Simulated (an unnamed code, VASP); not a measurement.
NbGaSe3: VASP beside the unnamed code

The input INCAR:

```
SYSTEM = NbGaSe3
PREC = Accurate
ENCUT = 600
EDIFF = 1E-7
ISMEAR = 0
SIGMA = 0.1
LREAL = .False.
LASPH = .True.
NELM = 150
ALGO = Normal
ISIF = 3
LWAVE = .False.
LCHARG = .False.
ISPIN = 2
MAGMOM = 2.53 0.03 -0.18 -0.18 -0.18
LORBIT = 11
LMAXMIX = 4
GGA = PE
IBRION = 2
NSW = 90
EDIFFG = -0.04
```

File KPOINTS:

```
Automatic mesh
0
Gamma
  4 4 4
  0 0 0
```

File POSCAR:

```
NbGaSe3
1.0
    4.6044889500      0.0000000000      0.0000000000
    0.0000000000      4.6044889500      0.0000000000
    0.0000000000      0.0000000000      4.6044889500
Nb Ga Se
1 1 3
Direct
    0.0000000000      0.0000000000      0.0000000000
    0.5000000000      0.5000000000      0.5000000000
    0.0000000000      0.5000000000      0.5000000000
    0.5000000000      0.0000000000      0.5000000000
    0.5000000000      0.5000000000      0.0000000000
```

Input for the unnamed code:

```yaml
crystal:
  lattice:
    - [4.60448895, 0.0, 0.0]
    - [0.0, 4.60448895, 0.0]
    - [0.0, 0.0, 4.60448895]
  atoms:
    - { symbol: Nb, position: [0.0, 0.0, 0.0] }
    - { symbol: Ga, position: [0.5, 0.5, 0.5] }
    - { symbol: Se, position: [0.0, 0.5, 0.5] }
    - { symbol: Se, position: [0.5, 0.0, 0.5] }
    - { symbol: Se, position: [0.5, 0.5, 0.0] }
basis:
  ecutwfc: 420
kpoints:
  mp_grid: { grid: [4, 4, 4] }
hamiltonian:
  xc: pbe
scf:
  occupations: { method: gaussian, width: 0.1 }
  lower_state_search: "off"
output:
  forces: true
  stress: true
  eigenvalues: true
  populations: true
magnetization:
  spin_polarized: true
relax:
  adjacent_minimum: "off"
  f_tol: 0.04
  max_steps: 70
  cell: { stress_tol: 0.4 }
```

Change from the starting cell: species swapped into the KCuCl3 type (Pm-3m, No. 221).

Alike in both runs: task relaxation of cell and atoms; functional PBE; k mesh 4 × 4 × 4; occupations gaussian, width 0.1 eV; collinear spin.

|  | VASP | unnamed code |
| --- | --- | --- |
| version | VASP 6.6.1 | unnamed code |
| potentials or method | VASP PAW PBE potentials, release 64 (Nb_sv, Ga_d, Se), cutoff 600 eV | scalar-relativistic, plane waves, PAW |
| valence electrons in the cell | 44 | 74 |

```csv
,VASP,unnamed code,unnamed code less VASP
"gap on the k mesh at the Fermi level, each at its own relaxed structure (eV)",none,none,-
net moment per atom (μB),0.40,0.40,0.000
size of the moment on the site where the two differ most (μB),1.97,2.30,+0.338
relaxed volume (Å³/atom),23.19,23.19,0.000
relaxed length of the cell vector where the two differ most in proportion (Å),4.876,4.876,0.0000
```

Site moments also hang on the region over which each program counts them. A gap of «none» marks a metal or a gap that the smearing closes. VASP's potentials hold 44 valence electrons a cell and the unnamed code's 74, so a difference there can come from the potentials and not from the codes. The unnamed code's warnings: no starting moments.

Noted on VASP's run: the volume moved by over 15 %; too few bands were computed for a metal, which touches its energy and stress.

Cost of the runs:

- unnamed code: 18 s of wall time on 1 thread of an Intel Xeon 6975P-C (Granite Rapids), started by `dft run input.yaml --threads 1 --pin off --max-ram 2560MiB --backend cpu --events-out ev --progress --plain --runs-dir out`.

Each run was timed once on a shared host, so it is rough. The unnamed code's time covers its whole relaxation, of 5 steps. The unnamed code was a development build. These times show the scale of the cost.
